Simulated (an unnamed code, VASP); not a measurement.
## One calculation of Cu, two programs

File INCAR:

```
SYSTEM = Cu
ALGO     = Fast           ! electronic algorithm
EDIFF    = 1E-7           ! SCF threshold, eV
ENCUT    = 520            ! plane-wave cutoff, eV
GGA      = PE             ! functional
ISIF     = 2              ! what is computed and relaxed
ISMEAR   = 0              ! smearing method
LASPH    = .TRUE.         ! aspherical terms in the spheres
LCHARG   = .TRUE.         ! write CHGCAR
LELF     = .TRUE.         ! ELF
LREAL    = .FALSE.        ! projectors in reciprocal space
LVHAR    = .TRUE.       
LWAVE    = .FALSE.        ! write WAVECAR
NBANDS   = 18             ! bands
NELM     = 60             ! most SCF steps
PREC     = Accurate       ! precision mode
SIGMA    = 0.15           ! smearing width, eV
```

KPOINTS

```
k-points
0
G
  20 20 12
  0 0 0
```

The input POSCAR:

```
Cu
1.0
   -1.4732621048      1.4732621048      1.3819816208
    1.4732621048     -1.4732621048      1.3819816208
    2.9465242096      2.9465242096      0.0000000000
Cu
2
Direct
   -0.0388210662     -0.0388210662      0.0000000000
    0.5388210662      0.5388210662      0.5000000000
```

Input for the unnamed code:

```yaml
crystal:
  lattice:
    - [-1.4732621048, 1.4732621048, 1.3819816208]
    - [1.4732621048, -1.4732621048, 1.3819816208]
    - [2.9465242096, 2.9465242096, 0.0]
  atoms:
    - { symbol: Cu, position: [-0.0388210662, -0.0388210662, 0.0] }
    - { symbol: Cu, position: [0.5388210662, 0.5388210662, 0.5] }
basis:
  ecutwfc: 520.0
kpoints:
  mp_grid: { grid: [20, 20, 12] }
hamiltonian:
  xc: pbe
  pseudopotentials: { kind: paw, paw: { folder: soft_1 } }
scf:
  occupations: { method: gaussian, width: 0.15 }
output:
  forces: true
  stress: true
  eigenvalues: true
```

Change from the starting cell: mode 1 frozen in at +0.000 Å and mode 5 at -0.107 Å (largest displacements).

Alike in both runs: task single point; functional PBE; k mesh 20 × 20 × 12; occupations gaussian, width 0.15 eV; no spin polarisation.

|  | VASP | unnamed code |
| --- | --- | --- |
| version | VASP 6.6.1 | unnamed code |
| potentials or method | VASP PAW PBE potentials, release 64 (Cu) | scalar-relativistic, plane waves, PAW |
| plane-wave cutoff (eV) | 520 | 520 |
| valence electrons in the cell | 22 | 38 |

|  | VASP | unnamed code | unnamed code less VASP |
| --- | --- | --- | --- |
| gap on the k mesh at the Fermi level (eV) | none | none | - |
| pressure (GPa) | 2.0 | 1.3 | -0.70 |
| traceless stress, the component that is largest in VASP (GPa) | 1.95 | 1.96 | +0.010 |
| rms of the force components (eV/Å) | 0.351 | 0.351 | +0.0002 |

Atom by atom the forces differ by 0.000 eV/Å (rms over components). A gap of «none» marks a metal or a gap that the smearing closes. VASP's potentials hold 22 valence electrons a cell and the unnamed code's 38, so a difference there can come from the potentials and not from the codes.

Time and hardware:

- unnamed code: 29 s of wall time on 2 threads of an Arm Neoverse N1, started by `dft run input.yaml --threads 2 --pin off --max-ram 4096MiB --backend cpu --events-out ev --progress --plain --runs-dir out`.

Each run was timed once on a host shared with other jobs, which can slow it. A time includes anything else that the run computed. The unnamed code was a development build. These times show the scale of the cost.
